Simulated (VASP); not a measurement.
A run of VASP 6.6.1:

INCAR

```
ALGO = Normal ; EDIFF = 1E-6
ENCUT = 520 ; GGA_COMPAT = False
ISIF = 2 ; ISMEAR = 0
LASPH = True ; LCHARG = False
LREAL = False ; LWAVE = False
NBANDS = 27 ; NELM = 120
PREC = Accurate ; SIGMA = 0.15
```

KPOINTS

```
k-points
0
Gamma
  2 2 1
```

The input POSCAR:

```
SrC2
1.0
    2.5173260000      1.4533790000      2.3066620000
   -2.5173260000      1.4533790000      2.3066620000
    0.0000000000     -5.8135140000      4.6133240000
Sr C
2 4
Direct
    0.0007904567     -0.0192264184     -0.0081436872
   -0.0003116699      0.0084472275      0.5183054601
    0.5395680595      0.6377905384      0.2769891432
    0.4490990993      0.4339651834      0.1657336826
    0.6258227994      0.5911562524      0.7665862329
    0.3820172006      0.4157224100      0.7165604138
```

Potentials or basis: VASP PAW LDA potentials, release 64 (Sr_sv, C).

The run is started by

```console
$ cat potpaw_LDA.64/Sr_sv/POTCAR potpaw_LDA.64/C/POTCAR > POTCAR
$ mpirun -np 1 vasp_std > vasp.out
```

Hardware: 1 thread of Intel(R) Xeon(R) Platinum 8488C (Sapphire Rapids), with other jobs on the host.

**Question.** Estimate the wall time of this run.

**Answer.** It took 8.2 s on 1 thread of Intel(R) Xeon(R) Platinum 8488C (Sapphire Rapids), on a shared host, peak memory 0.16 GiB. Counts: scf iterations 14, k points 4.
